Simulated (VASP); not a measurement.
# CuO in VASP: a series of runs

CuO is run at these levels: PBE+U, LDA+U; tasks: single point.

Everything below comes from runs of VASP 6.6.1. Logs are shortened: lines on timing, memory, paths and dates and some standing lists are left out, and cuts for length are marked.

### Step 1. The cell of the first run

The typed cell holds 4 atoms: a = 2.972 Å, b = 2.972 Å, c = 5.177 Å, α = 90.04°, β = 90.04°, γ = 89.49°.

### Step 2. Single point, PBE+U

Contents of INCAR:

```
PREC = Accurate
ENCUT = 820
EDIFF = 1E-6
ISMEAR = -1
SIGMA = 0.05
LREAL = F
LASPH = T
NELM = 200
ALGO = Normal
ISIF = 2
LWAVE = F
LCHARG = T
LMAXMIX = 4
LDAU = T
LDAUTYPE = 2
LDAUL = 2 -1
LDAUU = 5.3 0
LDAUJ = 0 0
LDAUPRINT = 1
GGA = PE
LELF = T
LVHAR = T
NBANDS = 33
GGA_COMPAT = F
```

Contents of KPOINTS:

```
regular mesh
0
Gamma
  10 10 5
```

Contents of POSCAR:

```
CuO
1.0
    2.1043299663     -2.0921923962      0.1665425021
    2.1043299663      2.0921923962      0.1665425021
   -0.4129696765      0.0000000000      5.1606698927
Cu O
2 2
Direct
   -0.0057487282      0.4942454370      0.0018500978
    0.4942454370     -0.0057487282      0.5018500978
    0.4944922534      0.4940110377      0.2518499022
    0.4940110377      0.4944922534      0.7518499022
```

Potentials or basis: VASP PAW PBE potentials, release 64 (Cu_sv_GW, O).

On the command line:

```bash
> cat potpaw_PBE.64/Cu_sv_GW/POTCAR potpaw_PBE.64/O/POTCAR > POTCAR
> mpirun -np 1 vasp_std > vasp.out
```

OUTCAR:

```text
PREC = Accurate
   ENCUT = 820
   EDIFF = 1E-6
   ISMEAR = -1
   LREAL = F
   LASPH = T
   NELM = 200
   ISIF = 2
   GGA = PE

 ion  position               nearest neighbor table
   1  0.994  0.494  0.002-   4 1.97   3 1.97   3 1.97   4 1.97
   2  0.494  0.994  0.502-   3 1.97   4 1.97   4 1.97   3 1.97
   3  0.494  0.494  0.252-   2 1.97   1 1.97   1 1.97   2 1.97
   4  0.494  0.494  0.752-   1 1.97   2 1.97   2 1.97   1 1.97

  LATTYP: Found a base centered monoclinic cell.
 ALAT       =     4.2218199924
 B/A-ratio  =     0.9911329237
 C/A-ratio  =     1.2262879435
 COS(beta)  =    -0.0008741876

  Lattice vectors:

 A1 = (   2.1043299663,  -2.0921923962,   0.1665425021)
 A2 = (   2.1043299663,   2.0921923962,   0.1665425021)
 A3 = (  -0.4129696765,   0.0000000000,   5.1606698927)

Analysis of symmetry for initial positions (statically):
=====================================================================
 Subroutine PRICEL returns:
 Original cell was already a primitive cell.

 Routine SETGRP: Setting up the symmetry group for a
 base centered monoclinic supercell.

 Subroutine GETGRP returns: Found  2 space group operations
 (whereof  1 operations were pure point group operations)
 out of a pool of  4 trial point group operations.

The static configuration has the point symmetry C_1 .
 The point group associated with its full space group is C_1h.

Analysis of symmetry for dynamics (positions and initial velocities):
=====================================================================
 Subroutine PRICEL returns:
 Original cell was already a primitive cell.

 Routine SETGRP: Setting up the symmetry group for a
 base centered monoclinic supercell.

 Subroutine GETGRP returns: Found  2 space group operations
 (whereof  1 operations were pure point group operations)
 out of a pool of  4 trial point group operations.

The dynamic configuration has the point symmetry C_1 .
 The point group associated with its full space group is C_1h.

 Subroutine INISYM returns: Found  2 space group operations
 (whereof  1 operations are pure point group operations),
 and found     1 'primitive' translations

----------------------------------------------------------------------------------------

                                     Primitive cell

  volume of cell :      45.7292

  direct lattice vectors                    reciprocal lattice vectors
     2.104329966 -2.092192396  0.166542502     0.236109990 -0.238983757  0.018894110
     2.104329966  2.092192396  0.166542502     0.236109990  0.238983757  0.018894110
    -0.412969676  0.000000000  5.160669893    -0.015239242  0.000000000  0.192553811

  length of vectors
     2.972071674  2.972071674  5.177166956     0.336479050  0.336479050  0.193155908

  position of ions in fractional coordinates (direct lattice)
     0.994251272  0.494245437  0.001850098
     0.494245437  0.994251272  0.501850098
     0.494492253  0.494011038  0.251849902
     0.494011038  0.494492253  0.751849902

  ion indices of the primitive-cell ions
   primitive index   ion index
                 1           1
                 2           2
                 3           3
[... 99 lines left out ...]
   angular momentum for each species LDAUL =     2   -1
   U (eV)           for each species LDAUU =   5.3  0.0
   J (eV)           for each species LDAUJ =   0.0  0.0
   GGA     = PE    functional components
   LHFCALC =     F    Hartree Fock is set to
   AEXX    =    0.0000 exact exchange contribution
   IVDW    =     0    specifies the selected vdW correction
   LEPSILON=     F    determine dielectric tensor
   LRPA    =     F    only Hartree local field effects (RPA)
 non-spin polarized calculation
  energy-cutoff  :      820.00
  volume of cell :       45.73
 maximum number of plane-waves:      2457
   NGX = 13   NGY = 13   NGZ = 25

atom =   1  type =  1  l = 2

 onsite density matrix

spin component  1

  0.9188  0.0057  0.0137 -0.0096  0.0008
  0.0057  0.8463  0.0144  0.0954 -0.0077
  0.0137  0.0144  0.9439 -0.0137  0.0010
 -0.0096  0.0954 -0.0137  0.8467  0.0077
  0.0008 -0.0077  0.0010  0.0077  0.9412

spin component  2

  0.9188  0.0057  0.0137 -0.0096  0.0008
  0.0057  0.8463  0.0144  0.0954 -0.0077
  0.0137  0.0144  0.9439 -0.0137  0.0010
 -0.0096  0.0954 -0.0137  0.8467  0.0077
  0.0008 -0.0077  0.0010  0.0077  0.9412

 occupancies and eigenvectors

  o =  0.7479  v =  0.0555 -0.7019  0.0969  0.7012 -0.0568  0.0000  0.0000  0.0000  0.0000  0.0000      0.0000  0.0000  0.0000  0.0000  0.0000  0.0000  0.0000  0.0000  0.0000  0.0000
  o =  0.7479  v =  0.0000  0.0000  0.0000  0.0000  0.0000  0.0555 -0.7019  0.0969  0.7012 -0.0568      0.0000  0.0000  0.0000  0.0000  0.0000  0.0000  0.0000  0.0000  0.0000  0.0000
  o =  0.9125  v =  0.9093  0.0728 -0.4057  0.0566 -0.0051  0.0000  0.0000  0.0000  0.0000  0.0000      0.0000  0.0000  0.0000  0.0000  0.0000  0.0000  0.0000  0.0000  0.0000  0.0000
  o =  0.9125  v =  0.0000  0.0000  0.0000  0.0000  0.0000  0.9093  0.0728 -0.4057  0.0566 -0.0051      0.0000  0.0000  0.0000  0.0000  0.0000  0.0000  0.0000  0.0000  0.0000  0.0000
  o =  0.9419  v = -0.0038  0.0102 -0.0040 -0.0698 -0.9975  0.0000  0.0000  0.0000  0.0000  0.0000      0.0000  0.0000  0.0000  0.0000  0.0000  0.0000  0.0000  0.0000  0.0000  0.0000
  o =  0.9419  v =  0.0000  0.0000  0.0000  0.0000  0.0000 -0.0038  0.0102 -0.0040 -0.0698 -0.9975      0.0000  0.0000  0.0000  0.0000  0.0000  0.0000  0.0000  0.0000  0.0000  0.0000
  o =  0.9420  v =  0.0000  0.0000  0.0000  0.0000  0.0000  0.0568 -0.7078 -0.0974 -0.6961  0.0416      0.0000  0.0000  0.0000  0.0000  0.0000  0.0000  0.0000  0.0000  0.0000  0.0000
  o =  0.9420  v =  0.0568 -0.7078 -0.0974 -0.6961  0.0416  0.0000  0.0000  0.0000  0.0000  0.0000      0.0000  0.0000  0.0000  0.0000  0.0000  0.0000  0.0000  0.0000  0.0000  0.0000
  o =  0.9525  v =  0.0000  0.0000  0.0000  0.0000  0.0000 -0.4085 -0.0317 -0.9036  0.1251 -0.0039      0.0000  0.0000  0.0000  0.0000  0.0000  0.0000  0.0000  0.0000  0.0000  0.0000
  o =  0.9525  v = -0.4085 -0.0317 -0.9036  0.1251 -0.0039  0.0000  0.0000  0.0000  0.0000  0.0000      0.0000  0.0000  0.0000  0.0000  0.0000  0.0000  0.0000  0.0000  0.0000  0.0000

atom =   2  type =  1  l = 2

 onsite density matrix

spin component  1

  0.9188  0.0057 -0.0137  0.0096 -0.0008
  0.0057  0.8463 -0.0144 -0.0954  0.0077
 -0.0137 -0.0144  0.9439 -0.0137  0.0010
  0.0096 -0.0954 -0.0137  0.8467  0.0077
 -0.0008  0.0077  0.0010  0.0077  0.9412

spin component  2

  0.9188  0.0057 -0.0137  0.0096 -0.0008
  0.0057  0.8463 -0.0144 -0.0954  0.0077
 -0.0137 -0.0144  0.9439 -0.0137  0.0010
  0.0096 -0.0954 -0.0137  0.8467  0.0077
 -0.0008  0.0077  0.0010  0.0077  0.9412

 occupancies and eigenvectors

  o =  0.7479  v = -0.0555  0.7019  0.0969  0.7012 -0.0568  0.0000  0.0000  0.0000  0.0000  0.0000      0.0000  0.0000  0.0000  0.0000  0.0000  0.0000  0.0000  0.0000  0.0000  0.0000
  o =  0.7479  v =  0.0000  0.0000  0.0000  0.0000  0.0000 -0.0555  0.7019  0.0969  0.7012 -0.0568      0.0000  0.0000  0.0000  0.0000  0.0000  0.0000  0.0000  0.0000  0.0000  0.0000
  o =  0.9125  v =  0.9093  0.0728  0.4057 -0.0566  0.0051  0.0000  0.0000  0.0000  0.0000  0.0000      0.0000  0.0000  0.0000  0.0000  0.0000  0.0000  0.0000  0.0000  0.0000  0.0000
  o =  0.9125  v =  0.0000  0.0000  0.0000  0.0000  0.0000  0.9093  0.0728  0.4057 -0.0566  0.0051      0.0000  0.0000  0.0000  0.0000  0.0000  0.0000  0.0000  0.0000  0.0000  0.0000
  o =  0.9419  v =  0.0038 -0.0102 -0.0040 -0.0698 -0.9975  0.0000  0.0000  0.0000  0.0000  0.0000      0.0000  0.0000  0.0000  0.0000  0.0000  0.0000  0.0000  0.0000  0.0000  0.0000
  o =  0.9419  v =  0.0000  0.0000  0.0000  0.0000  0.0000  0.0038 -0.0102 -0.0040 -0.0698 -0.9975      0.0000  0.0000  0.0000  0.0000  0.0000  0.0000  0.0000  0.0000  0.0000  0.0000
  o =  0.9420  v =  0.0000  0.0000  0.0000  0.0000  0.0000 -0.0568  0.7078 -0.0974 -0.6961  0.0416      0.0000  0.0000  0.0000  0.0000  0.0000  0.0000  0.0000  0.0000  0.0000  0.0000
  o =  0.9420  v = -0.0568  0.7078 -0.0974 -0.6961  0.0416  0.0000  0.0000  0.0000  0.0000  0.0000      0.0000  0.0000  0.0000  0.0000  0.0000  0.0000  0.0000  0.0000  0.0000  0.0000
  o =  0.9525  v =  0.0000  0.0000  0.0000  0.0000  0.0000 -0.4085 -0.0317  0.9036 -0.1251  0.0039      0.0000  0.0000  0.0000  0.0000  0.0000  0.0000  0.0000  0.0000  0.0000  0.0000
  o =  0.9525  v = -0.4085 -0.0317  0.9036 -0.1251  0.0039  0.0000  0.0000  0.0000  0.0000  0.0000      0.0000  0.0000  0.0000  0.0000  0.0000  0.0000  0.0000  0.0000  0.0000  0.0000

 number of electron      50.0000011 magnetization

 Free energy of the ion-electron system (eV)
  ---------------------------------------------------
  ext. energy  EPLUGINS =         0.00000000
  ---------------------------------------------------
  free energy    TOTEN  =       -15.15701974 eV

  energy without entropy =      -15.13629150  energy(sigma->0) =      -15.14665562

 E-fermi :   4.2430     XC(G=0): -11.3910

 val. band max:        4.2389057595   @ k =  -0.4000   0.1000  -0.0000
 cond. band min:       4.2444431208   @ k =   0.3000   0.1000   0.0000
 fundamental gap:      0.0055373613
 Fermi energy:         4.2429816379

 k-point     1 :       0.0000    0.0000    0.0000
  band No.  band energies     occupation
      1    -107.0312      2.00000
      2    -107.0307      2.00000
      3     -64.5691      2.00000
      4     -64.5690      2.00000
      5     -64.5561      2.00000
      6     -64.5512      2.00000
[... 853 lines left out ...]
     32      16.0813      0.00000
     33      17.9462      0.00000

 [... further k-points ...]

------------------------ aborting loop because EDIFF is reached ----------------------------------------

  FORCE on cell =-STRESS in cart. coord.  units (eV):
  Direction    XX          YY          ZZ          XY          YZ          ZX
  --------------------------------------------------------------------------------------
  -------------------------------------------------------------------------------------
  Total       -0.9916346     -0.9615133     -1.0597869      0.0000000      0.0000000      0.0076568
  in kB      -34.7431280    -33.6877928    -37.1309262      0.0000000      0.0000000      0.2682637
  external PRESSURE =     -35.1872823 kB  Pullay stress =       0.0000000 kB

 VOLUME and BASIS-vectors are now :
 -----------------------------------------------------------------------------
  energy-cutoff  :      820.00
  volume of cell :       45.73
      direct lattice vectors                 reciprocal lattice vectors
     2.104329966 -2.092192396  0.166542502     0.236109990 -0.238983757  0.018894110
     2.104329966  2.092192396  0.166542502     0.236109990  0.238983757  0.018894110
    -0.412969676  0.000000000  5.160669893    -0.015239242  0.000000000  0.192553811

 POSITION                                       TOTAL-FORCE (eV/Angst)
 -----------------------------------------------------------------------------------
      3.13152     -1.04611      0.25745        -0.000438     -0.000282     -0.000086
      2.92504      1.04611      2.83778        -0.000438      0.000282     -0.000086
      1.97613     -0.00101      1.46434         0.000438      0.000327      0.000086
      1.76965      0.00101      4.04468         0.000438     -0.000327      0.000086
 -----------------------------------------------------------------------------------
    total drift:                               -0.002448     -0.000000     -0.000733

  FREE ENERGIE OF THE ION-ELECTRON SYSTEM (eV)
  ---------------------------------------------------
  free  energy   TOTEN  =       -15.1570197424 eV

  energy  without entropy=      -15.1362914955  energy(sigma->0) =      -15.14665562
```

Run time: 5 min. Hardware: 1 thread of Intel Xeon Platinum 8488C (Sapphire Rapids), shared host; peak memory 0.5 GiB.

What came out:

| Property | Result |
| --- | --- |
| Free energy | -15.1570 eV |
| Pressure | -3.5 GPa |
| Band gap on the k mesh | zero (bands 25 and 26 overlap by 0.93 eV) |

Eigenvalues of the final occupation matrices:
```csv
site,spin,trace,eigenvalues
site 1 d,1,4.50,0.75 0.91 0.94 0.94 0.95
site 1 d,2,4.50,0.75 0.91 0.94 0.94 0.95
site 2 d,1,4.50,0.75 0.91 0.94 0.94 0.95
site 2 d,2,4.50,0.75 0.91 0.94 0.94 0.95
```

Caveat: the cell stands under tension; U without spin polarisation on a metal has little footing.

### Step 3. Single point, LDA+U

This run uses another cell than the first one, of 10.43 Å³/atom.

Contents of INCAR:

```
SYSTEM = CuO
PREC     = Accurate       ! precision mode
ENCUT    = 520            ! plane-wave cutoff, eV
EDIFF    = 1E-6           ! SCF threshold, eV
ISMEAR   = -1             ! smearing method
SIGMA    = 0.05           ! smearing width, eV
LREAL    = .FALSE.        ! projectors in reciprocal space
LASPH    = .TRUE.         ! aspherical terms in the spheres
NELM     = 150            ! most SCF steps
ALGO     = Normal         ! electronic algorithm
ISIF     = 2              ! what is computed and relaxed
LWAVE    = .FALSE.        ! write WAVECAR
LCHARG   = .FALSE.        ! write CHGCAR
LMAXMIX  = 4              ! l up to which the mixer works
LDAU     = .TRUE.         ! DFT+U
LDAUTYPE = 2            
LDAUL    = 2 -1           ! shell
LDAUU    = 5.3 0          ! U, eV
LDAUJ    = 0 0          
LDAUPRINT= 1            
NBANDS   = 25             ! bands
```

Contents of KPOINTS:

```
Automatic mesh
0
G
  10 10 5
  0 0 0
```

Contents of POSCAR:

```
CuO
1.0
    2.0305936919     -2.0206235177      0.1527416169
    2.0305936919      2.0206235177      0.1527416169
   -0.4156869263      0.0000000000      5.0521296157
Cu O
2 2
Direct
   -0.0056668369      0.4940424935      0.0018488161
    0.4940424935     -0.0056668369      0.5018488161
    0.4964069347      0.4922174087      0.2518511839
    0.4922174087      0.4964069347      0.7518511839
```

Potentials or basis: VASP PAW LDA potentials, release 64 (Cu, O).

On the command line:

```bash
> cat potpaw_LDA.64/Cu/POTCAR potpaw_LDA.64/O/POTCAR > POTCAR
> mpirun -np 1 vasp_std > vasp.out
```

It took 67 s on 1 thread of Intel Xeon 6975P-C (Granite Rapids), shared host; peak memory 0.23 GiB.

Results (log left out):

| Item | Value |
| --- | --- |
| Free energy | -19.8207 eV |
| Pressure | -6.3 GPa |
| Largest force | 0.004 eV/Å |
| Band gap on the k mesh | zero (bands 17 and 18 overlap by 1.06 eV) |

Forces on the atoms (eV/Å):
```
Cu   0.001  0.004  0.001
Cu   0.001 -0.004  0.001
O   -0.001  0.004 -0.001
O   -0.001 -0.004 -0.001
```

Stress tensor (GPa, compression positive):
```
-5.78  0.00  0.19
 0.00 -5.67  0.00
 0.19  0.00 -7.42
```

Levels at points of the mesh, in eV from the Fermi level:
```tsv
k point	band 13	band 14	band 15	band 16	band 17	band 18	band 19	band 20	band 21	band 22
(0.00, 0.00, 0.00)	-3.27	-3.27	-2.81	-2.33	0.73	0.75	1.84	6.67	7.77	13.67
(0.50, 0.00, 0.00)	-3.46	-2.69	-2.40	-1.87	0.34	0.57	4.06	6.37	7.31	11.48
(0.50, 0.50, 0.00)	-3.59	-3.59	-1.89	-1.87	-1.85	1.32	2.44	7.79	10.40	10.56
```

Eigenvalues of the final occupation matrices:
```tsv
site	spin	trace	eigenvalues
site 1 d	1	4.66	0.81 0.94 0.96 0.96 0.98
site 1 d	2	4.66	0.81 0.94 0.96 0.96 0.98
site 2 d	1	4.66	0.81 0.94 0.96 0.96 0.98
site 2 d	2	4.66	0.81 0.94 0.96 0.96 0.98
```

Caveat: the cell stands under tension; U without spin polarisation on a metal has little footing.

(Part 1 of 2 ends here.)
